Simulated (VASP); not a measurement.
A run of VASP 6.6.1 is set up as follows.

The input INCAR:

```
  PREC = Accurate
  ENCUT = 500
  EDIFF = 1E-7
  ISMEAR = -1
  SIGMA = 0.15
  LREAL = F
  LASPH = T
  NELM = 120
  ALGO = Normal
  ISIF = 3
  LWAVE = F
  LCHARG = F
  IBRION = 2
  NSW = 80
  EDIFFG = -0.001
  PSTRESS = 350.0
  GGA_COMPAT = F
  NELMIN = 4
```

Contents of KPOINTS:

```
Automatic mesh
0
Gamma
  20 20 20
```

POSCAR

```
Mo
1.0
   -1.5275984493      1.5275984493      1.5275984493
    1.5275984493     -1.5275984493      1.5275984493
    1.5275984493      1.5275984493     -1.5275984493
Mo
1
Direct
    0.0000000000      0.0000000000      0.0000000000
```

Potentials or basis: VASP PAW LDA potentials, release 64 (Mo_sv).

Launch:

```bash
$ cat potpaw_LDA.64/Mo_sv/POTCAR > POTCAR
$ mpirun -np 1 vasp_std > vasp.out
```

Question: Estimate the band gap on the k mesh.

Answer: Zero (bands 7 and 8 overlap by 6.47 eV).

Question: What does it give for the relaxed cell?

Answer: a = 2.612 Å, b = 2.612 Å, c = 2.612 Å, α = 109.47°, β = 109.47°, γ = 109.47°.

Question: What does it give for the space group after relaxing (to 0.1 Å)?

Answer: Im-3m (No. 229).

Question: What does it give for the relaxed volume?

Answer: 13.71 Å³/atom.

Final structure:
```cif
data_structure
_symmetry_space_group_name_H-M 'P 1'
_symmetry_Int_Tables_number 1
_cell_length_a 2.6116
_cell_length_b 2.6116
_cell_length_c 2.6116
_cell_angle_alpha 109.471
_cell_angle_beta 109.471
_cell_angle_gamma 109.471
_cell_volume 13.71
loop_
_atom_site_label
_atom_site_type_symbol
_atom_site_fract_x
_atom_site_fract_y
_atom_site_fract_z
_atom_site_occupancy
Mo1 Mo 0.00000 0.00000 0.00000 1
```

Caveat: the cell is relaxed towards a set pressure, so the run minimises the enthalpy, not the energy. Zero-point motion and thermal expansion aren't in these numbers.

Run time: the LDA cell relaxation behind this took 1.8 min on one MPI rank of Intel Xeon 8481C. The host was shared, so the time is rough.
